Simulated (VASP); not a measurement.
NbTe7, 8 atoms in the cell. Symmetry: P-6m2, No. 187, hexagonal system. Conventional cell: a = 8.636 Å, b = 8.636 Å, c = 3.996 Å, α = 90.00°, β = 90.00°, γ = 120.00°. Nb (site symmetry -6m2) has 6 Te at 2.87 Å within 3.8 Å. Te (site symmetry mm2) has 10 Te at 3.04 to 4.00 Å within 4.0 Å. Te (site symmetry mm2) has 2 Nb at 2.87 Å and 6 Te at 3.45 to 3.58 Å within 3.8 Å. Te (site symmetry -6m2) has 8 Te at 3.04 to 4.00 Å within 4.0 Å. The cell was generated, and may not be a known phase.

```yaml
Program: VASP 6.6.1
Task: single point
Functional: PBE
Potentials_or_basis: VASP PAW PBE potentials, release 64 (Nb_sv, Te)
Cutoff: 500 eV
k_mesh: 3 × 3 × 3
Occupations: gaussian, width 0.2 eV
Spin: no spin polarisation
Dipole_correction: no
Further_INCAR_settings: ALGO = Normal; EDIFF = 1e-06; NBANDS = 38
```

Potentials or basis: VASP PAW PBE potentials, release 64 (Nb_sv, Te).

Launch:

```bash
$ cat potpaw_PBE.64/Nb_sv/POTCAR potpaw_PBE.64/Te/POTCAR > POTCAR
$ mpirun -np 1 vasp_std > vasp.out
```

Hardware: 1 thread of Intel Xeon 8481C, on a shared host.

How long does it take, and how much memory?

It took 2.1 min on 1 thread of Intel Xeon 8481C (shared host), peak memory 0.35 GiB. Counts: scf iterations 16, k points 6.
